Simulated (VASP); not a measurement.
Set up this calculation in VASP 6.6.1, as the native input.

- Task: single point
- Functional: PBE
- Potentials or basis: VASP PAW PBE potentials, release 64 (Hf_pv, Sn_d, S)
- Cutoff: 520 eV
- k mesh: 6 × 6 × 6
- Occupations: gaussian, width 0.02 eV
- Spin: no spin polarisation
- Dipole correction: no
- Further INCAR settings: ALGO = Normal; EDIFF = 1e-07; NBANDS = 62

The structure of HfSn3S8 lies in POSCAR:

```
HfSn3S8
1.0
    3.7350646044      2.1564405531      6.0479173363
   -3.7350646044      2.1564405531      6.0479173363
    0.0000000000     -4.3128811112      6.0479173345
Hf Sn S
1 3 8
Direct
    0.5000000000      0.5000000000      0.5000000000
    0.5000000000      0.0000000000      0.5000000000
    0.5000000000      0.5000000000      0.0000000000
    0.0000000000      0.5000000000      0.5000000000
    0.7464708041      0.7464708041      0.7464708041
    0.7450688661      0.2601020345      0.7450688661
    0.7450688661      0.7450688661      0.2601020345
    0.2601020345      0.7450688661      0.7450688661
    0.2535291959      0.2535291959      0.2535291959
    0.2549311339      0.7398979655      0.2549311339
    0.2549311339      0.2549311339      0.7398979655
    0.7398979655      0.2549311339      0.2549311339
```

One way to write it, as run:

INCAR

```
ALGO = Normal ; EDIFF = 1E-7
ENCUT = 520 ; GGA = PE
ISIF = 2 ; ISMEAR = 0
LASPH = T ; LCHARG = F
LREAL = F ; LWAVE = F
NBANDS = 62 ; NELM = 60
PREC = Accurate ; SIGMA = 0.02
```

KPOINTS

```
k-points
0
Gamma
  6 6 6
```

Potentials or basis: VASP PAW PBE potentials, release 64 (Hf_pv, Sn_d, S).

Run with:

```bash
$ cat potpaw_PBE.64/Hf_pv/POTCAR potpaw_PBE.64/Sn_d/POTCAR potpaw_PBE.64/S/POTCAR > POTCAR
$ mpirun -np 1 vasp_std > vasp.out
```

It gave:

| Property | Result |
| --- | --- |
| Pressure | -0.2 GPa |
| Largest force | 0.041 eV/Å |
| Band gap on the k mesh | 0.73 eV (least direct gap 0.81 eV) |

Caveat: semilocal functionals underestimate gaps, and a narrow one can read as zero; spin-orbit coupling is left out, which moves the levels of the heavy elements.

It took 12 min on 1 thread of Intel(R) Xeon(R) Platinum 8259CL CPU @ 2.50GHz (Skylake/Cascade Lake), with other jobs on the host, peak memory 0.74 GiB.
